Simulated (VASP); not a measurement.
# YN (Fm-3m) in VASP: a series of runs

Aim: see how the results for YN move with the level of theory and the settings. Levels: PBE, LDA, PBEsol. Tasks: single point.

All numbers are computed with VASP 6.6.1; they aren't measurements. Logs are shortened: lines on timing, memory, paths and dates and some standing lists are left out, and cuts for length are marked.

## (1) The cell of the first run

The structure is cubic, space group Fm-3m (No. 225). The conventional cell has a = 4.877 Å, b = 4.877 Å, c = 4.877 Å, α = 90.00°, β = 90.00°, γ = 90.00°. Y (site symmetry m-3m) has 6 N at 2.44 Å within 3.2 Å. N (site symmetry m-3m) has 6 Y at 2.44 Å within 3.2 Å.

## (2) Single point, PBE

Contents of INCAR:

```
SYSTEM = YN
ALGO     = Normal         ! electronic algorithm
EDIFF    = 1E-6           ! SCF threshold, eV
ENCUT    = 600            ! plane-wave cutoff, eV
GGA      = PE             ! functional
GGA_COMPAT= .False.      
ISIF     = 2              ! what is computed and relaxed
ISMEAR   = 0              ! smearing method
LASPH    = .True.         ! aspherical terms in the spheres
LCHARG   = .False.        ! write CHGCAR
LREAL    = .False.        ! projectors in reciprocal space
LWAVE    = .False.        ! write WAVECAR
NBANDS   = 15             ! bands
NELM     = 120            ! most SCF steps
PREC     = Accurate       ! precision mode
SIGMA    = 0.1            ! smearing width, eV
```

Contents of KPOINTS:

```
k-points
0
Gamma
  9 9 9
  0 0 0
```

Contents of POSCAR:

```
YN
1.0
    0.0000000000      2.4385000000      2.4385000000
    2.4385000000      0.0000000000      2.4385000000
    2.4385000000      2.4385000000      0.0000000000
Y N
1 1
Direct
    0.0000000000      0.0000000000      0.0000000000
    0.5000000000      0.5000000000      0.5000000000
```

Potentials or basis: VASP PAW PBE potentials, release 64 (Y_sv, N).

Started as:

```sh
$ cat potpaw_PBE.64/Y_sv/POTCAR potpaw_PBE.64/N/POTCAR > POTCAR
$ mpirun -np 1 vasp_std > vasp.out
```

OUTCAR:

```text
SYSTEM = YN
   EDIFF = 1E-6
   ENCUT = 600
   GGA = PE
   ISIF = 2
   ISMEAR = 0
   LASPH = .True.
   LREAL = .False.
   NELM = 120
   PREC = Accurate

 ion  position               nearest neighbor table
   1  0.000  0.000  0.000-   2 2.44   2 2.44   2 2.44   2 2.44   2 2.44   2 2.44
   2  0.500  0.500  0.500-   1 2.44   1 2.44   1 2.44   1 2.44   1 2.44   1 2.44

  LATTYP: Found a face centered cubic cell.
 ALAT       =     4.8770000000

  Lattice vectors:

 A1 = (   0.0000000000,   2.4385000000,   2.4385000000)
 A2 = (   2.4385000000,   0.0000000000,   2.4385000000)
 A3 = (   2.4385000000,   2.4385000000,   0.0000000000)

Analysis of symmetry for initial positions (statically):
=====================================================================
 Subroutine PRICEL returns:
 Original cell was already a primitive cell.

 Routine SETGRP: Setting up the symmetry group for a
 face centered cubic supercell.

 Subroutine GETGRP returns: Found 48 space group operations
 (whereof 48 operations were pure point group operations)
 out of a pool of 48 trial point group operations.

The static configuration has the point symmetry O_h .

Analysis of symmetry for dynamics (positions and initial velocities):
=====================================================================
 Subroutine PRICEL returns:
 Original cell was already a primitive cell.

 Routine SETGRP: Setting up the symmetry group for a
 face centered cubic supercell.

 Subroutine GETGRP returns: Found 48 space group operations
 (whereof 48 operations were pure point group operations)
 out of a pool of 48 trial point group operations.

The dynamic configuration has the point symmetry O_h .

 Subroutine INISYM returns: Found 48 space group operations
 (whereof 48 operations are pure point group operations),
 and found     1 'primitive' translations

----------------------------------------------------------------------------------------

                                     Primitive cell

  volume of cell :      29.0000

  direct lattice vectors                    reciprocal lattice vectors
     0.000000000  2.438500000  2.438500000    -0.205044084  0.205044084  0.205044084
     2.438500000  0.000000000  2.438500000     0.205044084 -0.205044084  0.205044084
     2.438500000  2.438500000  0.000000000     0.205044084  0.205044084 -0.205044084

  length of vectors
     3.448559772  3.448559772  3.448559772     0.355146772  0.355146772  0.355146772

  position of ions in fractional coordinates (direct lattice)
[... 90 lines left out ...]
   NELECT =      16.0000    total number of electrons
   NUPDOWN=      -1.0000    fix difference up-down
   EMIN   =  10.00;   EMAX   =-10.00  energy-range for DOS
   EFERMI =   0.00;   METHOD = LEGACY
   ISMEAR =     0;   SIGMA  =   0.10  broadening in eV -4-tet -1-fermi 0-gaus
   EFERMI_NEDOS =   21; number of points for ismear=-14 and -15
   IALGO  =     38    algorithm
   IMIX   =      4    mixing-type and parameters
     AMIX     =   0.40;   BMIX     =  1.00
     AMIX_MAG =   1.60;   BMIX_MAG =  1.00
  volume/ion in A,a.u.               =      14.50        97.85
  Fermi-wavevector in a.u.,A,eV,Ry     =   1.342710  2.537353 24.529520  1.802869
  Thomas-Fermi vector in A             =   2.470842
   LORBIT       =      0    0 simple, 1 ext, 2 COOP (PROOUT), +10 PAW based schemes
   GGA     = PE    functional components
   LHFCALC =     F    Hartree Fock is set to
   AEXX    =    0.0000 exact exchange contribution
   IVDW    =     0    specifies the selected vdW correction
   LEPSILON=     F    determine dielectric tensor
   LRPA    =     F    only Hartree local field effects (RPA)
 non-spin polarized calculation
 Gauss-broadening in eV      SIGMA  =   0.10
  energy-cutoff  :      600.00
  volume of cell :       29.00
 maximum number of plane-waves:       981
   NGX = 13   NGY = 13   NGZ = 13

 number of electron      16.0000002 magnetization

 Free energy of the ion-electron system (eV)
  ---------------------------------------------------
  ext. energy  EPLUGINS =         0.00000000
  ---------------------------------------------------
  free energy    TOTEN  =       -18.22540415 eV

  energy without entropy =      -18.22524256  energy(sigma->0) =      -18.22532336

 E-fermi :   4.3043     XC(G=0): -11.2819

 val. band max:        4.1980931981   @ k =   0.0000   0.0000   0.0000
 cond. band min:       4.4339588618   @ k =   0.4444   0.4444   0.0000
 fundamental gap:      0.2358656636
 Fermi energy:         4.3042614363

 k-point     1 :       0.0000    0.0000    0.0000
  band No.  band energies     occupation
      1     -36.6022      2.00000
      2     -16.2392      2.00000
      3     -16.2392      2.00000
      4     -16.2392      2.00000
      5      -8.7355      2.00000
      6       4.1981      1.86676
      7       4.1981      1.86676
      8       4.1981      1.86676
      9       7.3498      0.00000
     10       7.3498      0.00000
     11       7.3498      0.00000
     12       8.4185      0.00000
     13       9.3472      0.00000
     14       9.3472      0.00000
[... 401 lines left out ...]
      2     -17.0912      2.00000
      3     -16.5623      2.00000
      4     -16.5623      2.00000
      5      -8.2577      2.00000
      6       2.5517      2.00000
      7       3.7974      2.00000
      8       3.7974      2.00000
      9       4.4340      0.06662
     10      11.0275      0.00000
     11      11.3807      0.00000
     12      12.0819      0.00000
     13      12.0819      0.00000
     14      14.4744      0.00000
     15      16.1233      0.00000

 [... further k-points ...]

------------------------ aborting loop because EDIFF is reached ----------------------------------------

  FORCE on cell =-STRESS in cart. coord.  units (eV):
  Direction    XX          YY          ZZ          XY          YZ          ZX
  --------------------------------------------------------------------------------------
  -------------------------------------------------------------------------------------
  Total        0.4860221      0.4860221      0.4860221     -0.0000000     -0.0000000      0.0000000
  in kB       26.8514870     26.8514870     26.8514870     -0.0000000     -0.0000000      0.0000000
  external PRESSURE =      26.8514870 kB  Pullay stress =       0.0000000 kB

 VOLUME and BASIS-vectors are now :
 -----------------------------------------------------------------------------
  energy-cutoff  :      600.00
  volume of cell :       29.00
      direct lattice vectors                 reciprocal lattice vectors
     0.000000000  2.438500000  2.438500000    -0.205044084  0.205044084  0.205044084
     2.438500000  0.000000000  2.438500000     0.205044084 -0.205044084  0.205044084
     2.438500000  2.438500000  0.000000000     0.205044084  0.205044084 -0.205044084

 POSITION                                       TOTAL-FORCE (eV/Angst)
 -----------------------------------------------------------------------------------
      0.00000      0.00000      0.00000         0.000000      0.000000      0.000000
      2.43850      2.43850      2.43850        -0.000000      0.000000     -0.000000
 -----------------------------------------------------------------------------------
    total drift:                                0.000000      0.000000      0.000000

  FREE ENERGIE OF THE ION-ELECTRON SYSTEM (eV)
  ---------------------------------------------------
  free  energy   TOTEN  =       -18.2254041481 eV

  energy  without entropy=      -18.2252425625  energy(sigma->0) =      -18.22532336
```

OSZICAR:

```text
N       E                     dE             d eps       ncg     rms          rms(c)
DAV:   1     0.609994879121E+02    0.60999E+02   -0.93075E+03  1050   0.122E+03
DAV:   2    -0.183823990074E+02   -0.79382E+02   -0.72156E+02  1421   0.254E+02
DAV:   3    -0.218445054191E+02   -0.34621E+01   -0.34371E+01  1331   0.465E+01
DAV:   4    -0.219193424665E+02   -0.74837E-01   -0.74789E-01  1212   0.626E+00
DAV:   5    -0.219206008297E+02   -0.12584E-02   -0.12584E-02  1338   0.709E-01    0.314E+01
DAV:   6    -0.184790035934E+02    0.34416E+01   -0.88004E+00  1197   0.255E+01    0.332E+01
DAV:   7    -0.182525334583E+02    0.22647E+00   -0.57618E-01  1310   0.671E+00    0.241E+01
DAV:   8    -0.182515209127E+02    0.10125E-02   -0.26251E-01  1582   0.464E+00    0.108E+01
DAV:   9    -0.182248317450E+02    0.26689E-01   -0.41366E-02  1424   0.207E+00    0.179E+00
DAV:  10    -0.182253845638E+02   -0.55282E-03   -0.43357E-03  1162   0.589E-01    0.447E-01
DAV:  11    -0.182254114878E+02   -0.26924E-04   -0.22540E-04  1368   0.138E-01    0.295E-01
DAV:  12    -0.182254030519E+02    0.84359E-05   -0.17190E-05  1346   0.379E-02    0.875E-02
DAV:  13    -0.182254040626E+02   -0.10107E-05   -0.16918E-06  1082   0.134E-02    0.383E-03
DAV:  14    -0.182254041481E+02   -0.85452E-07   -0.18194E-07   581   0.381E-03
   1 F= -.18225404E+02 E0= -.18225323E+02  d E =-.161586E-03
```

stdout:

```text
POSCAR found type information on POSCAR Y N
 POSCAR found :  2 types and       2 ions
 scaLAPACK will be used
 LDA part: xc-table for (Slater+PW92), standard interpolation
 POSCAR, INCAR and KPOINTS ok, starting setup
 FFT: planning ... GRIDC
 FFT: planning ... GRID_SOFT
 FFT: planning ... GRID
 WAVECAR not read
 entering main loop
```

It took 13 s on 1 thread of AMD EPYC 9R45 (Zen 5), shared host; peak memory 0.15 GiB.

Results:

```yaml
Free_energy: -18.2254 eV
Pressure: 2.7 GPa
Band_gap_on_the_k_mesh: 0.24 eV (least direct gap 0.64 eV)
```

Levels at points of the mesh, in eV from the valence-band top:
| k point | band 4 | band 5 | band 6 | band 7 | band 8 | band 9 | band 10 | band 11 | band 12 | band 13 |
| --- | --- | --- | --- | --- | --- | --- | --- | --- | --- | --- |
| (0.00, 0.00, 0.00) | -20.44 | -12.93 | 0.00 | 0.00 | 0.00 | 3.15 | 3.15 | 3.15 | 4.22 | 5.15 |

Caveat: an odd mesh through Γ misses points on the zone boundary, where band edges can lie.

(Part 1 of 2 ends here.)
